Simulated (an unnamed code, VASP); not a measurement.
**TeAs3F in VASP and in the unnamed code**

```
CELL_PARAMETERS angstrom
5.16365 0.00000 0.00000
-2.58182 4.47185 0.00000
0.00000 0.00000 4.88308
ATOMIC_POSITIONS crystal
Te 0.33333 0.66667 0.50000
As 0.19110 0.80890 0.00000
As 0.19110 0.38221 0.00000
As 0.61779 0.80890 0.00000
F 0.00000 0.00000 0.50000
```

Alike in both runs: task single point; functional PBE; k mesh 6 × 6 × 4; occupations gaussian, width 0.1 eV; no spin polarisation.

```csv
,VASP,unnamed code
version,VASP 6.6.1,unnamed code
potentials or method,"VASP PAW PBE potentials, release 64 (Te, As, F)","scalar-relativistic, plane waves, PAW"
plane-wave cutoff (eV),600,420
valence electrons in the cell,28,68
```

|  | VASP | unnamed code | unnamed code less VASP |
| --- | --- | --- | --- |
| gap on the k mesh at the Fermi level (eV) | none | none | - |
| pressure (GPa) | 22.4 | 21.7 | -0.67 |
| traceless stress, the component that is largest in VASP (GPa) | -2.17 | -1.90 | +0.275 |
| rms of the force components (eV/Å) | 2.735 | 2.585 | -0.1507 |

Atom by atom the forces differ by 0.151 eV/Å (rms over components). A gap of «none» marks a metal or a gap that the smearing closes. VASP's potentials hold 28 valence electrons a cell and the unnamed code's 68, so a difference there can come from the potentials and not from the codes.

Neither program's run includes spin-orbit coupling.

Cost of the runs:

- unnamed code: 17 s of wall time on 1 thread of an Arm Neoverse N1, started by `dft run input.yaml --threads 1 --pin off --max-ram 2560MiB --backend cpu --events-out ev --progress --plain --runs-dir out`.

Each time is that of a single run on a shared host, so it is rough. A time includes anything else that the run computed. The unnamed code was a development build. These times show the scale of the cost.
